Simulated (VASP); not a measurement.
Here is a VASP 6.6.1 calculation.

File INCAR:

```
SYSTEM = GaAs
PREC     = Accurate       ! precision mode
ENCUT    = 510            ! plane-wave cutoff, eV
EDIFF    = 1E-6           ! SCF threshold, eV
ISMEAR   = -1             ! smearing method
SIGMA    = 0.02           ! smearing width, eV
LREAL    = .False.        ! projectors in reciprocal space
LASPH    = .True.         ! aspherical terms in the spheres
NELM     = 120            ! most SCF steps
ALGO     = Normal         ! electronic algorithm
ISIF     = 2              ! what is computed and relaxed
LWAVE    = .False.        ! write WAVECAR
LCHARG   = .True.         ! write CHGCAR
GGA      = PE             ! functional
LELF     = .True.         ! ELF
LVHAR    = .True.       
NBANDS   = 21             ! bands
GGA_COMPAT= .False.
```

File KPOINTS:

```
Automatic mesh
0
Gamma
  8 8 8
  0 0 0
```

File POSCAR:

```
GaAs
1.0
   -0.0794366462      2.8386410021      2.8386410021
    2.8386410021     -0.0794366462      2.8386410021
    2.8386410021      2.8386410021     -0.0794366462
Ga As
1 1
Direct
   -0.0017110501     -0.0017110501     -0.0017110501
    0.2517110501      0.2517110501      0.2517110501
```

Potentials or basis: VASP PAW PBE potentials, release 64 (Ga_d, As_d).

Run with:

```sh
$ cat potpaw_PBE.64/Ga_d/POTCAR potpaw_PBE.64/As_d/POTCAR > POTCAR
$ mpirun -np 1 vasp_std > vasp.out
```

(1) Predict the largest force.

(2) Predict the band gap on the k mesh.

## Answers

(1) 0.039 eV/Å.

(2) 0.23 eV.

Caveat: the cell differs from its parent crystal (epitaxial 111 strain +3.0%); semilocal functionals underestimate gaps, and a narrow one can read as zero.

Timing: the PBE single point behind this (2 atoms in its input) took 58 s of wall time on one MPI rank of Intel Xeon Platinum 8488C (Sapphire Rapids). The host was shared with other jobs.
